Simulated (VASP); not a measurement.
Wanted: the native input for a VASP 6.6.1 run.

```
Task                   : relaxation of cell and atoms
Functional             : r2SCAN
Potentials or basis    : VASP PAW PBE potentials, release 64 (B, N)
Cutoff                 : 660 eV
k mesh                 : 12 × 12 × 12
Occupations            : gaussian, width 0.02 eV
Spin                   : no spin polarisation
Dipole correction      : no
Further INCAR settings : ALGO = Normal; EDIFF = 1e-07; IBRION = 2; EDIFFG = -0.002; NSW = 100; ISIF = 3
```

Crystal: BN.

```
CELL_PARAMETERS angstrom
0.00000 1.80750 1.80750
1.80750 0.00000 1.80750
1.80750 1.80750 0.00000
ATOMIC_POSITIONS crystal
B 0.00000 0.00000 0.00000
N 0.75000 0.75000 0.75000
```

One way to write it, as run:

POSCAR

```
BN
1.0
    0.0000000000      1.8075000000      1.8075000000
    1.8075000000      0.0000000000      1.8075000000
    1.8075000000      1.8075000000      0.0000000000
B N
1 1
Direct
    0.0000000000      0.0000000000      0.0000000000
    0.7500000000      0.7500000000      0.7500000000
```

INCAR.step1

```
SYSTEM = BN
PREC = Accurate ; ENCUT = 660
ISMEAR = 0 ; SIGMA = 0.02
LREAL = .False. ; LASPH = .True.
NELM = 120 ; GGA = PE
ALGO = Normal ; EDIFF = 1E-5
LWAVE = .True. ; LCHARG = .False.
GGA_COMPAT = .False. ; IBRION = 2
ISIF = 3 ; EDIFFG = -0.005
NELMIN = 4 ; NSW = 100
```

INCAR.step2

```
SYSTEM = BN
PREC = Accurate ; ENCUT = 660
EDIFF = 1E-7 ; ISMEAR = 0
SIGMA = 0.02 ; LREAL = .False.
LASPH = .True. ; NELM = 120
ALGO = Normal ; ISIF = 3
LWAVE = .False. ; LCHARG = .False.
METAGGA = R2SCAN ; LMIXTAU = .True.
IBRION = 2 ; NSW = 100
EDIFFG = -0.002 ; ISTART = 1
GGA_COMPAT = .False. ; NELMIN = 4
```

KPOINTS

```
Automatic mesh
0
Gamma
  12 12 12
  0 0 0
```

Potentials or basis: VASP PAW PBE potentials, release 64 (B, N).

Launch:

```sh
$ cat potpaw_PBE.64/B/POTCAR potpaw_PBE.64/N/POTCAR > POTCAR
$ cp INCAR.step1 INCAR
$ mpirun -np 1 vasp_std > vasp.out
$ cp INCAR.step2 INCAR
$ mpirun -np 1 vasp_std > vasp.out
```

Results of the run:

* Relaxed volume: 5.90 Å³/atom
* Relaxed cell: a = 2.555 Å, b = 2.555 Å, c = 2.555 Å, α = 60.00°, β = 60.00°, γ = 60.00°
* Space group after relaxing (to 0.1 Å): F-43m (No. 216)
* Energy gained by relaxing: 0.0 meV/atom
* Ionic steps: 3
* Pressure after relaxing: 0.0 GPa
* Band gap on the k mesh: 4.98 eV (least direct gap 9.53 eV)

Caveat: the PAW data sets were made with another functional, which shifts forces and pressure a little.

Wall time 77 s on 1 thread of Intel Xeon 8481C (shared host), peak memory 0.14 GiB.
